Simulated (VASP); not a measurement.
Input of a VASP 6.6.1 run:

INCAR

```
PREC = Accurate
ENCUT = 520
EDIFF = 1E-6
ISMEAR = 0
SIGMA = 0.05
LREAL = False
LASPH = True
NELM = 80
ALGO = Normal
ISIF = 2
LWAVE = False
LCHARG = False
GGA = PE
IVDW = 12
NBANDS = 35
```

The input KPOINTS:

```
regular mesh
0
Gamma
  9 9 2
```

POSCAR

```
WSe2
1.0
   -3.2789854852      0.0000000000      0.0000000000
   -1.6394927426     -2.8396847288      0.0000000000
   -0.9563707665     -1.1832019703     14.0112373504
W Se
2 4
Direct
   -0.0625000000     -0.3125000000      0.7500000000
   -0.0208333333     -0.1041666667      0.2500000000
    0.2608102978     -0.0292818443      0.8702764262
    0.3024769645      0.1790514891      0.3702764262
    0.3225230355      0.2792818442      0.1297235738
    0.2808563688      0.0709485109      0.6297235738
```

Potentials or basis: VASP PAW PBE potentials, release 64 (W_sv, Se).

Command:

```console
$ cat potpaw_PBE.64/W_sv/POTCAR potpaw_PBE.64/Se/POTCAR > POTCAR
$ mpirun -np 1 vasp_std > vasp.out
```

(1) What does it give for the dispersion energy per atom?

(2) What does it give for the pressure?

(3) What does it give for the largest force?

Answers

(1) -0.432 eV.

(2) 0.1 GPa.

(3) 0.154 eV/Å.

Caveat: the cell differs from its parent crystal (the part above a cut slid along it).

Time and hardware: the PBE+D3(BJ) single point behind this (6 atoms in its input) took 4.6 min (wall time) on one MPI rank of Intel Xeon Platinum 8488C (Sapphire Rapids). The host was shared with other jobs, which can slow a run.
